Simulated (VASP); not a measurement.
# Fe (P6_3/mmc) in VASP: further runs, part 2 of 2

VASP 6.6.1.

### Step 3. Electric field gradients, PBEsol (equal xx and yy strain of +2 %)

Input file INCAR:

```
SYSTEM = Fe
PREC     = Accurate       ! precision mode
ENCUT    = 520            ! plane-wave cutoff, eV
EDIFF    = 1E-8           ! SCF threshold, eV
ISMEAR   = -1             ! smearing method
SIGMA    = 0.08           ! smearing width, eV
LREAL    = .FALSE.        ! projectors in reciprocal space
LASPH    = .TRUE.         ! aspherical terms in the spheres
NELM     = 60             ! most SCF steps
ALGO     = Normal         ! electronic algorithm
ISIF     = 2              ! what is computed and relaxed
LWAVE    = .FALSE.        ! write WAVECAR
LCHARG   = .FALSE.        ! write CHGCAR
GGA      = PS             ! functional
LEFG     = .TRUE.       
NBANDS   = 15             ! bands
```

Input file KPOINTS:

```
regular mesh
0
G
  17 17 10
  0 0 0
```

Input file POSCAR:

```
Fe
1.0
    2.4828407370      0.0000000000      0.0000000000
   -1.2414203685      2.1502031518      0.0000000000
    0.0000000000      0.0000000000      3.8419344700
Fe
2
Direct
    0.3333333333      0.6666666667      0.2500000000
    0.6666666667      0.3333333333      0.7500000000
```

Potentials or basis: VASP PAW PBE potentials, release 64 (Fe).

Run with:

```
cat potpaw_PBE.64/Fe/POTCAR > POTCAR
mpirun -np 1 vasp_std > vasp.out
```

OUTCAR:

```text
SYSTEM = Fe
   PREC = Accurate
   ENCUT = 520
   EDIFF = 1E-8
   ISMEAR = -1
   LREAL = .FALSE.
   LASPH = .TRUE.
   NELM = 60
   ISIF = 2
   GGA = PS

 ion  position               nearest neighbor table
   1  0.333  0.667  0.250-   2 2.40   2 2.40   2 2.40   2 2.40   2 2.40   2 2.40
   2  0.667  0.333  0.750-   1 2.40   1 2.40   1 2.40   1 2.40   1 2.40   1 2.40

  LATTYP: Found a hexagonal cell.
 ALAT       =     2.4828407370
 C/A-ratio  =     1.5473946487

  Lattice vectors:

 A1 = (   2.4828407370,   0.0000000000,   0.0000000000)
 A2 = (  -1.2414203685,   2.1502031518,   0.0000000000)
 A3 = (   0.0000000000,   0.0000000000,   3.8419344700)

Analysis of symmetry for initial positions (statically):
=====================================================================
 Subroutine PRICEL returns:
 Original cell was already a primitive cell.

 Routine SETGRP: Setting up the symmetry group for a
 hexagonal supercell.
[... 622 lines left out ...]
  volume of cell :       20.51
      direct lattice vectors                 reciprocal lattice vectors
     2.482840737  0.000000000  0.000000000     0.402764456  0.232536167  0.000000000
    -1.241420369  2.150203152  0.000000000     0.000000000  0.465072335  0.000000000
     0.000000000  0.000000000  3.841934470     0.000000000  0.000000000  0.260285543

 POSITION                                       TOTAL-FORCE (eV/Angst)
 -----------------------------------------------------------------------------------
     -0.00000      1.43347      0.96048         0.000000      0.000000      0.000000
      1.24142      0.71673      2.88145        -0.000000     -0.000000      0.000000
 -----------------------------------------------------------------------------------
    total drift:                                0.000000     -0.000000     -0.000000

  FREE ENERGIE OF THE ION-ELECTRON SYSTEM (eV)
  ---------------------------------------------------
  free  energy   TOTEN  =       -17.8506614166 eV

  energy  without entropy=      -17.7949378178  energy(sigma->0) =      -17.82279962

 Electric field gradients (V/A^2)
---------------------------------------------------------------------
 ion       V_xx      V_yy      V_zz      V_xy      V_xz      V_yz
---------------------------------------------------------------------
   1       6.131     6.129   -12.260    -0.001     0.000     0.000
   2       6.131     6.129   -12.260    -0.001     0.000     0.000
---------------------------------------------------------------------

 Electric field gradients after diagonalization (V/A^2)
 (convention: |V_zz| > |V_xx| > |V_yy|)
----------------------------------------------------------------------
 ion       V_xx      V_yy      V_zz     asymmetry (V_yy - V_xx)/ V_zz
----------------------------------------------------------------------
   1       6.131     6.129   -12.260       0.000
   2       6.131     6.129   -12.260       0.000
----------------------------------------------------------------------

           NMR quadrupolar parameters

 Cq : quadrupolar parameter    Cq=e*Q*V_zz/h
 eta: asymmetry parameters     (V_yy - V_xx)/ V_zz
 Q  : nuclear electric quadrupole moment in mb (millibarn)
----------------------------------------------------------------------
 ion       Cq(MHz)       eta       Q (mb)
----------------------------------------------------------------------
   1      -0.030       0.000       1.000
   2      -0.030       0.000       1.000
----------------------------------------------------------------------
```

OSZICAR:

```text
N       E                     dE             d eps       ncg     rms          rms(c)
DAV:   1     0.752624683075E+02    0.75262E+02   -0.71990E+03  6020   0.142E+03
DAV:   2    -0.194250374596E+02   -0.94688E+02   -0.84445E+02  5940   0.243E+02
DAV:   3    -0.214224343177E+02   -0.19974E+01   -0.19234E+01  7326   0.517E+01
DAV:   4    -0.214344194646E+02   -0.11985E-01   -0.11984E-01  6941   0.341E+00
DAV:   5    -0.214345718845E+02   -0.15242E-03   -0.15242E-03  7375   0.381E-01    0.183E+01
DAV:   6    -0.181146890100E+02    0.33199E+01   -0.14427E+01  6570   0.808E+01    0.288E+00
DAV:   7    -0.178915668881E+02    0.22312E+00   -0.10774E+00  6815   0.206E+01    0.989E-01
DAV:   8    -0.178653426389E+02    0.26224E-01   -0.58299E-03  8937   0.121E+00    0.518E-01
DAV:   9    -0.178506657245E+02    0.14677E-01   -0.26449E-03  9017   0.638E-01    0.758E-02
DAV:  10    -0.178506870535E+02   -0.21329E-04   -0.25377E-04  7545   0.292E-01    0.447E-02
DAV:  11    -0.178506608289E+02    0.26225E-04   -0.19231E-05  7733   0.955E-02    0.236E-03
DAV:  12    -0.178506612161E+02   -0.38715E-06   -0.10396E-06  6759   0.134E-02    0.139E-03
DAV:  13    -0.178506612501E+02   -0.34065E-07   -0.15733E-08  6420   0.156E-03    0.532E-04
DAV:  14    -0.178506614222E+02   -0.17206E-06   -0.90937E-10  3642   0.372E-04    0.497E-05
DAV:  15    -0.178506614166E+02    0.55570E-08   -0.17785E-10  3369   0.191E-04
   1 F= -.17850661E+02 E0= -.17822800E+02  d E =-.557236E-01
```

It took 46 s on 1 thread of Intel Xeon 6975P-C, shared host; peak memory 0.17 GiB.

What came out:

```
Free energy            : -17.8507 eV
Pressure               : -12.7 GPa
Band gap on the k mesh : zero (band 8 reaches 7.44 eV, above the bottom of band 9 at 5.68 eV)
```

Stress tensor (GPa, compression positive):
```
-15.50   0.00   0.00
  0.00 -15.50   0.00
  0.00   0.00  -7.04
```

Levels at points of the mesh, in eV from the Fermi level:
```tsv
k point	band 6	band 7	band 8	band 9	band 10	band 11
(0.00, 0.00, 0.00)	-1.16	-1.16	-0.94	-0.94	0.71	0.71
(0.00, 0.00, 0.50)	-1.82	-1.82	-1.82	0.33	0.33	0.33
```

Electric field gradients, principal values (V/Å²):
| atom | least | middle | greatest (by size) |
| --- | --- | --- | --- |
| 1 Fe | 6.129 | 6.131 | -12.260 |
| 2 Fe | 6.129 | 6.131 | -12.260 |

Caveat: the cell differs from its parent crystal (equal xx and yy strain of +2 %); without QUAD_EFG the Cq values of the log hold for a quadrupole moment of 1 mb, not for the nuclei; the PAW data sets were made with another functional, which shifts forces and pressure a little; the run has no spin polarisation. Spin polarisation is off, so any magnetic state and its effect on volume and gap are missing.

### Step 4. Electric field gradients, PBEsol (volume scaled by 1.06)

Input file INCAR:

```
ALGO = Normal
EDIFF = 1E-8
ENCUT = 520
GGA = PS
ISIF = 2
ISMEAR = -1
LASPH = T
LCHARG = F
LEFG = T
LREAL = F
LWAVE = F
NBANDS = 15
NELM = 100
PREC = Accurate
SIGMA = 0.08
```

Input file KPOINTS:

```
k-points
0
Gamma
  17 17 10
```

Input file POSCAR:

```
Fe
1.0
    2.4818982858      0.0000000000      0.0000000000
   -1.2409491429      2.1493869651      0.0000000000
    0.0000000000      0.0000000000      3.9172856485
Fe
2
Direct
    0.3333333333      0.6666666667      0.2500000000
    0.6666666667      0.3333333333      0.7500000000
```

Potentials or basis: VASP PAW PBE potentials, release 64 (Fe).

Run with:

```
cat potpaw_PBE.64/Fe/POTCAR > POTCAR
mpirun -np 1 vasp_std > vasp.out
```

OUTCAR:

```text
EDIFF = 1E-8
   ENCUT = 520
   GGA = PS
   ISIF = 2
   ISMEAR = -1
   LASPH = T
   LREAL = F
   NELM = 100
   PREC = Accurate

 ion  position               nearest neighbor table
   1  0.333  0.667  0.250-   2 2.43   2 2.43   2 2.43   2 2.43   2 2.43   2 2.43
   2  0.667  0.333  0.750-   1 2.43   1 2.43   1 2.43   1 2.43   1 2.43   1 2.43

  LATTYP: Found a hexagonal cell.
 ALAT       =     2.4818982858
 C/A-ratio  =     1.5783425416

  Lattice vectors:

 A1 = (   2.4818982858,   0.0000000000,   0.0000000000)
 A2 = (  -1.2409491429,   2.1493869651,   0.0000000000)
 A3 = (   0.0000000000,   0.0000000000,   3.9172856485)

Analysis of symmetry for initial positions (statically):
=====================================================================
 Subroutine PRICEL returns:
 Original cell was already a primitive cell.

 Routine SETGRP: Setting up the symmetry group for a
[... 622 lines left out ...]
  energy-cutoff  :      520.00
  volume of cell :       20.90
      direct lattice vectors                 reciprocal lattice vectors
     2.481898286  0.000000000  0.000000000     0.402917398  0.232624468  0.000000000
    -1.240949143  2.149386965  0.000000000     0.000000000  0.465248937  0.000000000
     0.000000000  0.000000000  3.917285649     0.000000000  0.000000000  0.255278805

 POSITION                                       TOTAL-FORCE (eV/Angst)
 -----------------------------------------------------------------------------------
     -0.00000      1.43292      0.97932         0.000000      0.000000      0.000000
      1.24095      0.71646      2.93796        -0.000000      0.000000      0.000000
 -----------------------------------------------------------------------------------
    total drift:                               -0.000000      0.000000     -0.000000

  FREE ENERGIE OF THE ION-ELECTRON SYSTEM (eV)
  ---------------------------------------------------
  free  energy   TOTEN  =       -17.8210579342 eV

  energy  without entropy=      -17.7631480047  energy(sigma->0) =      -17.79210297

 Electric field gradients (V/A^2)
---------------------------------------------------------------------
 ion       V_xx      V_yy      V_zz      V_xy      V_xz      V_yz
---------------------------------------------------------------------
   1       3.652     3.650    -7.302    -0.001     0.000    -0.000
   2       3.652     3.650    -7.302    -0.001    -0.000     0.000
---------------------------------------------------------------------

 Electric field gradients after diagonalization (V/A^2)
 (convention: |V_zz| > |V_xx| > |V_yy|)
----------------------------------------------------------------------
 ion       V_xx      V_yy      V_zz     asymmetry (V_yy - V_xx)/ V_zz
----------------------------------------------------------------------
   1       3.652     3.650    -7.302       0.000
   2       3.652     3.650    -7.302       0.000
----------------------------------------------------------------------

           NMR quadrupolar parameters

 Cq : quadrupolar parameter    Cq=e*Q*V_zz/h
 eta: asymmetry parameters     (V_yy - V_xx)/ V_zz
 Q  : nuclear electric quadrupole moment in mb (millibarn)
----------------------------------------------------------------------
 ion       Cq(MHz)       eta       Q (mb)
----------------------------------------------------------------------
   1      -0.018       0.000       1.000
   2      -0.018       0.000       1.000
----------------------------------------------------------------------
```

It took 42 s on 1 thread of Intel Xeon 6975P-C, shared host; peak memory 0.17 GiB.

Results:

```yaml
Free_energy: -17.8211 eV
Pressure: -17.6 GPa
Band_gap_on_the_k_mesh: zero (band 8 reaches 7.26 eV, above the bottom of band 9 at 5.51 eV)
```

Levels at points of the mesh, in eV from the Fermi level:
```tsv
k point	band 6	band 7	band 8	band 9	band 10	band 11
(0.00, 0.00, 0.00)	-1.15	-1.15	-0.82	-0.82	0.52	0.69
(0.00, 0.00, 0.50)	-1.71	-1.71	-1.71	0.31	0.31	0.31
```

Electric field gradients, principal values (V/Å²):
```csv
atom,least,middle,greatest (by size)
1 Fe,3.650,3.652,-7.302
2 Fe,3.650,3.652,-7.302
```

Caveat: without QUAD_EFG the Cq values of the log hold for a quadrupole moment of 1 mb, not for the nuclei; the PAW data sets were made with another functional, which shifts forces and pressure a little; the run has no spin polarisation. Spin polarisation is off, so any magnetic state and its effect on volume and gap are missing.

### Step 5. Electric field gradients, PBEsol (equal xx and yy strain of +3 %)

Input file INCAR:

```
PREC = Accurate
ENCUT = 520
EDIFF = 1E-8
ISMEAR = -1
SIGMA = 0.08
LREAL = False
LASPH = True
NELM = 100
ALGO = Normal
ISIF = 2
LWAVE = False
LCHARG = False
GGA = PS
LEFG = True
NBANDS = 15
```

Input file KPOINTS:

```
Automatic mesh
0
Gamma
  17 17 10
```

Input file POSCAR:

```
Fe
1.0
    2.5071823129      0.0000000000      0.0000000000
   -1.2535911564      2.1712835749      0.0000000000
    0.0000000000      0.0000000000      3.8419344700
Fe
2
Direct
    0.3333333333      0.6666666667      0.2500000000
    0.6666666667      0.3333333333      0.7500000000
```

Potentials or basis: VASP PAW PBE potentials, release 64 (Fe).

Run with:

```
cat potpaw_PBE.64/Fe/POTCAR > POTCAR
mpirun -np 1 vasp_std > vasp.out
```

OUTCAR:

```text
PREC = Accurate
   ENCUT = 520
   EDIFF = 1E-8
   ISMEAR = -1
   LREAL = False
   LASPH = True
   NELM = 100
   ISIF = 2
   GGA = PS

 ion  position               nearest neighbor table
   1  0.333  0.667  0.250-   2 2.41   2 2.41   2 2.41   2 2.41   2 2.41   2 2.41
   2  0.667  0.333  0.750-   1 2.41   1 2.41   1 2.41   1 2.41   1 2.41   1 2.41

  LATTYP: Found a hexagonal cell.
 ALAT       =     2.5071823129
 C/A-ratio  =     1.5323713997

  Lattice vectors:

 A1 = (   2.5071823129,   0.0000000000,   0.0000000000)
[... 647 lines left out ...]
  ---------------------------------------------------
  free  energy   TOTEN  =       -17.8042914832 eV

  energy  without entropy=      -17.7471338251  energy(sigma->0) =      -17.77571265

 Electric field gradients (V/A^2)
---------------------------------------------------------------------
 ion       V_xx      V_yy      V_zz      V_xy      V_xz      V_yz
---------------------------------------------------------------------
   1       6.951     6.954   -13.905     0.002     0.000    -0.000
   2       6.951     6.954   -13.905     0.002    -0.000     0.000
---------------------------------------------------------------------

 Electric field gradients after diagonalization (V/A^2)
 (convention: |V_zz| > |V_xx| > |V_yy|)
----------------------------------------------------------------------
 ion       V_xx      V_yy      V_zz     asymmetry (V_yy - V_xx)/ V_zz
----------------------------------------------------------------------
   1       6.955     6.950   -13.905       0.000
   2       6.955     6.950   -13.905       0.000
----------------------------------------------------------------------

           NMR quadrupolar parameters

 Cq : quadrupolar parameter    Cq=e*Q*V_zz/h
 eta: asymmetry parameters     (V_yy - V_xx)/ V_zz
 Q  : nuclear electric quadrupole moment in mb (millibarn)
----------------------------------------------------------------------
 ion       Cq(MHz)       eta       Q (mb)
----------------------------------------------------------------------
   1      -0.034       0.000       1.000
   2      -0.034       0.000       1.000
----------------------------------------------------------------------
```

It took 50 s on 1 thread of Intel Xeon 6975P-C, shared host; peak memory 0.17 GiB.

What came out:

```
Free energy            : -17.8043 eV
Pressure               : -17.3 GPa
Band gap on the k mesh : zero (band 8 reaches 7.19 eV, above the bottom of band 9 at 5.45 eV)
```

Stress tensor (GPa, compression positive):
```
-21.13   0.00   0.00
  0.00 -21.13   0.00
  0.00   0.00  -9.66
```

Electric field gradients, principal values (V/Å²):
| atom | least | middle | greatest (by size) |
| --- | --- | --- | --- |
| 1 Fe | 6.950 | 6.955 | -13.905 |
| 2 Fe | 6.950 | 6.955 | -13.905 |

Caveat: the cell differs from its parent crystal (equal xx and yy strain of +3 %); without QUAD_EFG the Cq values of the log hold for a quadrupole moment of 1 mb, not for the nuclei; the PAW data sets were made with another functional, which shifts forces and pressure a little; the run has no spin polarisation. Spin polarisation is off, so any magnetic state and its effect on volume and gap are missing.

### Step 6. Overview

| cell | gap on the mesh (eV) | pressure (GPa) |
| --- | --- | --- |
| a = 2.450, b = 2.450, c = 3.867 Å, angles 90.0, 90.0, 120.0°, 2 atoms | none | -7.6 |
| a = 2.483, b = 2.483, c = 3.842 Å, angles 90.0, 90.0, 120.0°, 2 atoms | none | -12.7 |
| a = 2.482, b = 2.482, c = 3.917 Å, angles 90.0, 90.0, 120.0°, 2 atoms | none | -17.6 |
| a = 2.507, b = 2.507, c = 3.842 Å, angles 90.0, 90.0, 120.0°, 2 atoms | none | -17.3 |

Alike in all rows: task electric field gradients; level PBEsol; potentials or basis VASP PAW PBE potentials, release 64 (Fe); no spin polarisation; k mesh 17 × 17 × 10; cutoff (eV) 520; smearing fermi-dirac 0.08 eV.

Caveats: the PAW data sets were made with another functional, which shifts forces and pressure a little; the run has no spin polarisation.

Total energies depend on the potentials used, so only differences within one code and one set of settings carry meaning.
